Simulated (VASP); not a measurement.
# Cr in VASP: further runs, part 2 of 2

VASP 6.6.1.

## 3. Single point, PBEsol

The input, INCAR:

```
SYSTEM = Cr
ALGO = Fast ; DIPOL = 0.5 0.5 0.500
EDIFF = 1E-6 ; ENCUT = 520
GGA = PS ; IDIPOL = 3
ISIF = 2 ; ISMEAR = 0
LASPH = .True. ; LCHARG = .False.
LDIPOL = .True. ; LREAL = .False.
LWAVE = .False. ; NBANDS = 45
NELM = 60 ; PREC = Accurate
SIGMA = 0.1
```

The input, KPOINTS:

```
k-points
0
Gamma
  15 15 1
  0 0 0
```

The input, POSCAR:

```
Cr
1.0
    2.5301037415      0.0000000000      0.0000000000
   -1.2650518707      2.1911341143      0.0000000000
    0.0000000000      0.0000000000     25.3291052715
Cr
6
Direct
    0.6666666667      0.3333333333      0.2957900836
    0.3333333333      0.6666666667      0.3783702886
    0.0000000000      0.0000000000      0.4598514727
    0.6666666667      0.3333333333      0.5401485592
    0.3333333333      0.6666666667      0.6216296861
    0.0000000000      0.0000000000      0.7042099098
```

Potentials or basis: VASP PAW PBE potentials, release 64 (Cr_pv).

Started as:

```console
$ cat potpaw_PBE.64/Cr_pv/POTCAR > POTCAR
$ mpirun -np 1 vasp_std > vasp.out
```

OUTCAR:

```text
SYSTEM = Cr
   EDIFF = 1E-6
   ENCUT = 520
   GGA = PS
   ISIF = 2
   ISMEAR = 0
   LASPH = .True.
   LREAL = .False.
   NELM = 60
   PREC = Accurate

 ion  position               nearest neighbor table
   1  0.667  0.333  0.296-   2 2.55   2 2.55   2 2.55
   2  0.333  0.667  0.378-   3 2.53   3 2.53   3 2.53   1 2.55   1 2.55   1 2.55
   3  0.000  0.000  0.460-   4 2.50   4 2.50   4 2.50   2 2.53   2 2.53   2 2.53
   4  0.667  0.333  0.540-   3 2.50   3 2.50   3 2.50   5 2.53   5 2.53   5 2.53
   5  0.333  0.667  0.622-   4 2.53   4 2.53   4 2.53   6 2.55   6 2.55   6 2.55
   6  0.000  0.000  0.704-   5 2.55   5 2.55   5 2.55

  LATTYP: Found a hexagonal cell.
 ALAT       =     2.5301037415
 C/A-ratio  =    10.0110935595

  Lattice vectors:

 A1 = (   2.5301037415,   0.0000000000,   0.0000000000)
 A2 = (  -1.2650518707,   2.1911341143,   0.0000000000)
 A3 = (   0.0000000000,   0.0000000000,  25.3291052715)

Analysis of symmetry for initial positions (statically):
=====================================================================
 Subroutine PRICEL returns:
 Original cell was already a primitive cell.

 Routine SETGRP: Setting up the symmetry group for a
 hexagonal supercell.

 Subroutine GETGRP returns: Found 12 space group operations
 (whereof  6 operations were pure point group operations)
 out of a pool of 24 trial point group operations.

The static configuration has the point symmetry C_3v.
 The point group associated with its full space group is D_3d.

Analysis of symmetry for dynamics (positions and initial velocities):
=====================================================================
 Subroutine PRICEL returns:
 Original cell was already a primitive cell.

 Routine SETGRP: Setting up the symmetry group for a
 hexagonal supercell.

 Subroutine GETGRP returns: Found 12 space group operations
 (whereof  6 operations were pure point group operations)
 out of a pool of 24 trial point group operations.

The dynamic configuration has the point symmetry C_3v.
 The point group associated with its full space group is D_3d.

 Subroutine INISYM returns: Found 12 space group operations
 (whereof  6 operations are pure point group operations),
 and found     1 'primitive' translations

----------------------------------------------------------------------------------------

                                     Primitive cell

  volume of cell :     140.4194

  direct lattice vectors                    reciprocal lattice vectors
     2.530103742  0.000000000  0.000000000     0.395240710  0.228192331  0.000000000
    -1.265051871  2.191134114  0.000000000     0.000000000  0.456384661  0.000000000
     0.000000000  0.000000000 25.329105272     0.000000000  0.000000000  0.039480273

  length of vectors
     2.530103742  2.530103741 25.329105272     0.456384661  0.456384661  0.039480273

  position of ions in fractional coordinates (direct lattice)
     0.666666667  0.333333333  0.295790084
     0.333333333  0.666666667  0.378370289
     0.000000000  0.000000000  0.459851473
     0.666666667  0.333333333  0.540148559
     0.333333333  0.666666667  0.621629686
[... 44 lines left out ...]
  0.333333 -0.000000  0.000000      6.000000
[... 16 lines left out ...]
  0.333333  0.200000  0.000000     12.000000
  0.400000  0.200000  0.000000      6.000000
 [... further k-points ...]
   k-points           NKPTS =     27   k-points in BZ     NKDIM =     27   number of bands    NBANDS=     45
   number of dos      NEDOS =    301   number of ions     NIONS =      6
   total plane-waves  NPLWV =  76800
   dimension x,y,z NGX =    20 NGY =   20 NGZ =  192
   dimension x,y,z NGXF=    40 NGYF=   40 NGZF=  384
   ions per type =               6
   NGX,Y,Z   is equivalent  to a cutoff of  13.14, 13.14, 12.60 a.u.
   NGXF,Y,Z  is equivalent  to a cutoff of  26.28, 26.28, 25.20 a.u.
 SYSTEM =  Cr
   PREC   = accura    normal or accurate (medium, high low for compatibility)
   ISTART =      0    job   : 0-new  1-cont  2-samecut
   ICHARG =      2    charge: 1-file 2-atom 10-const
   ISPIN  =      1    spin polarized calculation?
   LNONCOLLINEAR =      F non collinear calculations
   LSORBIT =      F    spin-orbit coupling
   LASPH  =      T    aspherical Exc in radial PAW
   ENCUT  =  520.0 eV  38.22 Ry    6.18 a.u.   4.70  4.70 47.10*2*pi/ulx,y,z
   NELM   =     60;   NELMIN=  2; NELMDL= -5     # of ELM steps
   EDIFF  = 0.1E-05   stopping-criterion for ELM
   LREAL  =      F    real-space projection
   EDIFFG = 0.1E-04   stopping-criterion for IOM
   NSW    =      0    number of steps for IOM
   IBRION =     -1    ionic relax: 0-MD 1-quasi-New 2-CG
   NFREE  =      0    steps in history (QN), initial steepest desc. (CG)
   ISIF   =      2    stress and relaxation
   ISYM   =      2    0-nonsym 1-usesym 2-fastsym
   POTIM  = 0.5000    time-step for ionic-motion
   TEBEG  =    0.0;   TEEND  =   0.0 temperature during run
   PSTRESS=    0.0 pullay stress
   NELECT =      72.0000    total number of electrons
   NUPDOWN=      -1.0000    fix difference up-down
   EMIN   =  10.00;   EMAX   =-10.00  energy-range for DOS
   EFERMI =   0.00;   METHOD = LEGACY
   ISMEAR =     0;   SIGMA  =   0.10  broadening in eV -4-tet -1-fermi 0-gaus
   EFERMI_NEDOS =   21; number of points for ismear=-14 and -15
   IALGO  =     68    algorithm
   IMIX   =      4    mixing-type and parameters
     AMIX     =   0.40;   BMIX     =  1.00
     AMIX_MAG =   1.60;   BMIX_MAG =  1.00
  volume/ion in A,a.u.               =      23.40       157.93
  Fermi-wavevector in a.u.,A,eV,Ry     =   1.310318  2.476141 23.360286  1.716933
  Thomas-Fermi vector in A             =   2.440856
   LORBIT       =      0    0 simple, 1 ext, 2 COOP (PROOUT), +10 PAW based schemes
   GGA     = PS    functional components
   LHFCALC =     F    Hartree Fock is set to
   AEXX    =    0.0000 exact exchange contribution
   IVDW    =     0    specifies the selected vdW correction
   LEPSILON=     F    determine dielectric tensor
   LRPA    =     F    only Hartree local field effects (RPA)
 non-spin polarized calculation
 RMM-DIIS sequential band-by-band and
 Gauss-broadening in eV      SIGMA  =   0.10
  energy-cutoff  :      520.00
  volume of cell :      140.42
 maximum number of plane-waves:      3803
 NGX is ok and might be reduce to    20
   NGX =  9   NGY =  9   NGZ = 95

 number of electron      71.9999976 magnetization

 dipolmoment           0.000000      0.000000      0.000006 electrons x Angstroem

 Free energy of the ion-electron system (eV)
  ---------------------------------------------------
  ext. energy  EPLUGINS =         0.00000000
  ---------------------------------------------------
  free energy    TOTEN  =       -56.90069145 eV

  energy without entropy =      -56.83948326  energy(sigma->0) =      -56.87008736

 E-fermi :   2.7137     XC(G=0):  -7.6386

 val. band max:        2.7058365112   @ k =   0.4667  -0.0000   0.0000
 cond. band min:       2.7312710319   @ k =   0.4667   0.0667   0.0000
 fundamental gap:      0.0254345207
 Fermi energy:         2.7137304167

 k-point     1 :       0.0000    0.0000    0.0000
  band No.  band energies     occupation
      1     -40.3568      2.00000
      2     -40.2451      2.00000
      3     -40.0493      2.00000
      4     -39.8463      2.00000
      5     -39.6763      2.00000
      6     -39.5636      2.00000
[... 1141 lines left out ...]
     44       4.6231      0.00000
     45       5.0854      0.00000

 [... further k-points ...]

------------------------ aborting loop because EDIFF is reached ----------------------------------------

 vacuum level on the upper side and lower side of the slab       (xc-potential included)        -0.199        -0.200

  FORCE on cell =-STRESS in cart. coord.  units (eV):
  Direction    XX          YY          ZZ          XY          YZ          ZX
  --------------------------------------------------------------------------------------
  -------------------------------------------------------------------------------------
  Total       -4.5028745     -4.5028745     -0.2857346     -0.0000000      0.0000000      0.0000000
  in kB      -51.3775379    -51.3775379     -3.2602158     -0.0000000      0.0000000      0.0000000
  external PRESSURE =     -35.3384306 kB  Pullay stress =       0.0000000 kB

 VOLUME and BASIS-vectors are now :
 -----------------------------------------------------------------------------
  energy-cutoff  :      520.00
  volume of cell :      140.42
      direct lattice vectors                 reciprocal lattice vectors
     2.530103742  0.000000000  0.000000000     0.395240710  0.228192331  0.000000000
    -1.265051871  2.191134114  0.000000000     0.000000000  0.456384661  0.000000000
     0.000000000  0.000000000 25.329105272     0.000000000  0.000000000  0.039480273

 POSITION                                       TOTAL-FORCE (eV/Angst)
 -----------------------------------------------------------------------------------
      1.26505      0.73038      7.49210        -0.000000     -0.000000      0.021814
     -0.00000      1.46076      9.58378         0.000000     -0.000000      0.006023
      0.00000      0.00000     11.64763         0.000000     -0.000000     -0.008103
      1.26505      0.73038     13.68148        -0.000000     -0.000000      0.008103
     -0.00000      1.46076     15.74532         0.000000      0.000000     -0.006023
      0.00000      0.00000     17.83701         0.000000     -0.000000     -0.021814
 -----------------------------------------------------------------------------------
    total drift:                               -0.000000      0.000000      0.001153

  FREE ENERGIE OF THE ION-ELECTRON SYSTEM (eV)
  ---------------------------------------------------
  free  energy   TOTEN  =       -56.9006914546 eV

  energy  without entropy=      -56.8394832568  energy(sigma->0) =      -56.87008736

 vacuum level on the upper side and lower side of the slab         7.733         7.732
```

It took 5.8 min on 1 thread of Intel Xeon Platinum 8375C at 2.90GHz (Ice Lake), shared host; peak memory 0.32 GiB.

Results:

```yaml
Free_energy: -56.9007 eV
Largest_force: 0.022 eV/Å
Band_gap_on_the_k_mesh: zero (band 36 reaches 3.36 eV, above the bottom of band 37 at 2.11 eV)
```

Forces in eV/Å, atoms in the order of the input:
```
Cr   0.000  0.000  0.022
Cr   0.000  0.000  0.006
Cr   0.000  0.000 -0.008
Cr   0.000  0.000  0.008
Cr   0.000  0.000 -0.006
Cr   0.000  0.000 -0.022
```

Caveat: the PAW data sets were made with another functional, which shifts forces and pressure a little; the run has no spin polarisation. Spin polarisation is off, so any magnetic state and its effect on volume and gap are missing.
